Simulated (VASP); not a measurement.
Input of a VASP 6.6.1 run:

INCAR

```
ALGO = Normal
EDIFF = 1E-6
ENCUT = 520
GGA = PE
ISIF = 2
ISMEAR = -1
LASPH = True
LCHARG = False
LREAL = False
LWAVE = False
NBANDS = 77
NELM = 100
PREC = Accurate
SIGMA = 0.1
```

File KPOINTS:

```
k-points
0
Gamma
  4 4 4
```

File POSCAR:

```
LuCrF4
1.0
   -3.6896500000      3.6293500000      3.2253320000
    3.7103240000     -3.6439090000      3.2652820000
    3.6686870000      3.6229460000     -3.2418400000
Lu F Cr
2 8 2
Direct
    0.9975470000      0.9949280000      0.0019030000
    0.7474200000      0.2477900000      0.4996400000
    0.5093620000      0.3349830000      0.1801320000
    0.0783200000      0.3982770000      0.3206890000
    0.1522540000      0.3332790000      0.8210960000
    0.0862400000      0.7631230000      0.6827070000
    0.2419800000      0.9210690000      0.3285260000
    0.6746520000      0.4935630000      0.8187260000
    0.5995280000      0.9184170000      0.6756910000
    0.6652150000      0.8460640000      0.1770000000
    0.4949140000      0.4986920000      0.9996460000
    0.2528200000      0.7561460000      0.5036010000
```

Potentials or basis: VASP PAW PBE potentials, release 64 (Lu, F, Cr_pv).

The run is started by

```sh
$ cat potpaw_PBE.64/Lu/POTCAR potpaw_PBE.64/F/POTCAR potpaw_PBE.64/Cr_pv/POTCAR > POTCAR
$ mpirun -np 1 vasp_std > vasp.out
```

(1) What does it give for the band gap on the k mesh?

(2) Estimate the pressure.

(3) Predict the largest force.

Answers

(1) zero (bands 65 and 66 overlap by 0.23 eV).

(2) 24.1 GPa.

(3) 7.824 eV/Å.

Caveat: the cell stands under pressure; spin-orbit coupling is left out, which moves the levels of the heavy elements; the run has no spin polarisation; semilocal functionals often make such compounds metallic where correlation or magnetic order opens a gap, which also shifts bond lengths; forces of over 1 eV/Å act on the atoms, so gaps and moduli don't describe the material at rest.

The PBE single point behind this (12 atoms in its input) needed 14 min on one MPI rank of AMD EPYC 7R13 (Zen 3). The host was shared, so the time is rough.
